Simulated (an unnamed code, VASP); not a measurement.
## One calculation of NaSc, two programs

```
Na Sc
1.0
     3.45090    0.00000    0.00000
     0.00000    3.45090    0.00000
     0.00000    0.00000    3.45090
Na Sc
1 1
Direct
  0.00000 0.00000 0.00000
  0.50000 0.50000 0.50000
```

Alike in both runs: task relaxation of cell and atoms; functional PBE; k mesh 6 × 6 × 6; occupations gaussian, width 0.1 eV; no spin polarisation.

|  | VASP | unnamed code |
| --- | --- | --- |
| version | VASP 6.6.1 | unnamed code |
| potentials or method | VASP PAW PBE potentials, release 64 (Na_pv, Sc_sv) | scalar-relativistic, plane waves, PAW |
| plane-wave cutoff (eV) | 600 | 420 |
| valence electrons in the cell | 18 | 20 |

VASP gave:

* gap on the k mesh at the Fermi level, each at its own relaxed structure (eV): none
* relaxed volume (Å³/atom): 27.94
* relaxed length of the cell vector where the two differ most in proportion (Å): 3.823

Which values does the unnamed code return?

gap on the k mesh at the Fermi level, each at its own relaxed structure (eV): none; relaxed volume (Å³/atom): 27.49; relaxed length of the cell vector where the two differ most in proportion (Å): 3.803.

A gap of «none» marks a metal or a gap that the smearing closes. VASP's potentials hold 18 valence electrons a cell and the unnamed code's 20, so a difference there can come from the potentials and not from the codes.

Noted on VASP's run: the volume moved by over 15 %.

Run times:

|  | VASP | unnamed code |
| --- | --- | --- |
| wall time | not given | 4.8 s |
| run on | 1 core | 1 thread |
| processor | Intel Xeon 8259CL | Arm Neoverse V1 |
| launch command | `mpirun -np 1 vasp_std > vasp.out` | `dft run input.yaml --threads 1 --pin off --max-ram 2560MiB --backend cpu --events-out ev --progress --plain --runs-dir out` |

Each run was timed once on a host shared with other jobs, which can slow it. The unnamed code's time covers its whole relaxation, of 5 steps. The unnamed code was a development build. These times show the scale of the cost.
